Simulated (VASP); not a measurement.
Here is a VASP 6.6.1 calculation.

File INCAR:

```
PREC = Accurate ; ENCUT = 600
EDIFF = 1E-6 ; ISMEAR = 0
SIGMA = 0.1 ; LREAL = F
LASPH = T ; NELM = 120
ALGO = Normal ; ISIF = 2
LWAVE = F ; LCHARG = F
GGA = PE ; NBANDS = 24
GGA_COMPAT = F
```

KPOINTS

```
regular mesh
0
Gamma
  12 12 14
```

Contents of POSCAR:

```
Sn2F
1.0
    4.9331824983      0.0000000000      0.0000000000
   -2.4665912491      4.2722613650      0.0000000000
    0.0000000000      0.0000000000      3.1500256485
Sn F
2 1
Direct
    0.6666666667      0.3333333333      0.5000000000
    0.3333333333      0.6666666667      0.5000000000
    0.0000000000      0.0000000000      0.0000000000
```

Potentials or basis: VASP PAW PBE potentials, release 64 (Sn_d, F).

The run is started by

```sh
$ cat potpaw_PBE.64/Sn_d/POTCAR potpaw_PBE.64/F/POTCAR > POTCAR
$ mpirun -np 1 vasp_std > vasp.out
```

Question: Predict the band gap on the k mesh.

Answer: Zero (an odd number of electrons rules out a gap without spin polarisation).

Question: Estimate the pressure.

Answer: -0.1 GPa.

Caveat: spin-orbit coupling is left out, which moves the levels of the heavy elements.

The PBE single point behind this (3 atoms in its input) took 6.6 min of wall time on one MPI rank of Intel Xeon 8481C. The host was shared with other jobs.
